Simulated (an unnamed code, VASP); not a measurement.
## Two plane-wave programs on TaN

File INCAR:

```
SYSTEM = TaN
ALGO     = Normal         ! electronic algorithm
EDIFF    = 1E-6           ! SCF threshold, eV
ENCUT    = 700            ! plane-wave cutoff, eV
GGA_COMPAT= .False.      
ISIF     = 2              ! what is computed and relaxed
ISMEAR   = 0              ! smearing method
LASPH    = .True.         ! aspherical terms in the spheres
LCHARG   = .False.        ! write CHGCAR
LREAL    = .False.        ! projectors in reciprocal space
LWAVE    = .False.        ! write WAVECAR
NBANDS   = 16             ! bands
NELM     = 120            ! most SCF steps
PREC     = Accurate       ! precision mode
SIGMA    = 0.1            ! smearing width, eV
```

File KPOINTS:

```
k-points
0
Gamma
  8 8 8
  0 0 0
```

POSCAR

```
TaN
1.0
    0.0000000000      2.1950000000      2.1950000000
    2.1950000000      0.0000000000      2.1950000000
    2.1950000000      2.1950000000      0.0000000000
Ta N
1 1
Direct
    0.0000000000      0.0000000000      0.0000000000
    0.5000000000      0.5000000000      0.5000000000
```

Input for the unnamed code:

```yaml
crystal:
  lattice:
    - [0.0, 2.195, 2.195]
    - [2.195, 0.0, 2.195]
    - [2.195, 2.195, 0.0]
  atoms:
    - { symbol: Ta, position: [0.0, 0.0, 0.0] }
    - { symbol: "N", position: [0.5, 0.5, 0.5] }
basis:
  ecutwfc: 420
kpoints:
  mp_grid: { grid: [8, 8, 8] }
hamiltonian:
  xc: lda
  pseudopotentials: { kind: paw, paw: { folder: soft_1 } }
scf:
  occupations: { method: gaussian, width: 0.1 }
output:
  forces: true
  stress: true
  eigenvalues: true
```

Alike in both runs: task single point; functional LDA; k mesh 8 × 8 × 8; occupations gaussian, width 0.1 eV; no spin polarisation.

```csv
,VASP,unnamed code
version,VASP 6.6.1,unnamed code
potentials or method,"VASP PAW LDA potentials, release 64 (Ta_sv_GW, N)","scalar-relativistic, plane waves, PAW"
plane-wave cutoff (eV),700,420
valence electrons in the cell,18,18
```

|  | VASP | unnamed code | unnamed code less VASP |
| --- | --- | --- | --- |
| gap on the k mesh at the Fermi level (eV) | none | none | - |
| pressure (GPa) | -9.0 | -10.1 | -1.14 |

The unnamed code warns that its potentials were made for another functional, while VASP's fit it. LDA's correlation is that of Perdew and Zunger in VASP and of Perdew and Wang (1992) in the unnamed code. A gap of «none» marks a metal or a gap that the smearing closes.

Spin-orbit coupling is off throughout.

How long it took:

|  | unnamed code | VASP |
| --- | --- | --- |
| wall time | 0.42 s | not given |
| run on | 4 threads | 1 core |
| processor | AMD EPYC 7R13 (Zen 3) | AMD EPYC 7R43 (Zen 3) |
| launch command | `dft run input.yaml --threads 4 --pin off --max-ram 66560MiB --backend cpu --events-out ev --progress --plain --runs-dir out` | `mpirun -np 1 vasp_std > vasp.out` |

Each time is that of a single run on a host shared with other jobs, which can slow it. A run may also have computed things that aren't shown. The unnamed code was a development build.
